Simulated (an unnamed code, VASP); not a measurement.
# One calculation of Pb, two programs

```xyz
2
Lattice="0.0000 3.4350 3.4350 3.4350 0.0000 3.4350 3.4350 3.4350 0.0000" Properties=species:S:1:pos:R:3 pbc="T T T"
Pb    3.4350    3.4350    3.4350
Pb    5.1524    5.1524    5.1524
```

Alike in both runs: task single point; functional PBE; k mesh 4 × 4 × 4; occupations gaussian, width 0.1 eV; no spin polarisation.

```csv
,VASP,unnamed code
version,VASP 6.6.1,unnamed code
potentials or method,"VASP PAW PBE potentials, release 64 (Pb_d)","scalar-relativistic, plane waves, PAW"
plane-wave cutoff (eV),500,420
valence electrons in the cell,28,28
```

|  | VASP | unnamed code | unnamed code less VASP |
| --- | --- | --- | --- |
| gap on the k mesh at the Fermi level (eV) | none | none | - |
| pressure (GPa) | 3.3 | 3.3 | +0.04 |

A gap of «none» marks a metal or a gap that the smearing closes.

The k mesh is coarse, so the values compare programs but aren't converged. Spin-orbit coupling is off throughout.

Run times:

- unnamed code: 3.3 s of wall time on 1 thread (processor not recorded), started by `dft run input.yaml --threads 1 --pin off --max-ram 1331MiB --backend cpu --events-out ev --progress --plain --runs-dir out`.

Each run was timed once on a shared host, so it is rough. A run may also have computed things that aren't shown. The unnamed code was a development build. These times show the scale of the cost.
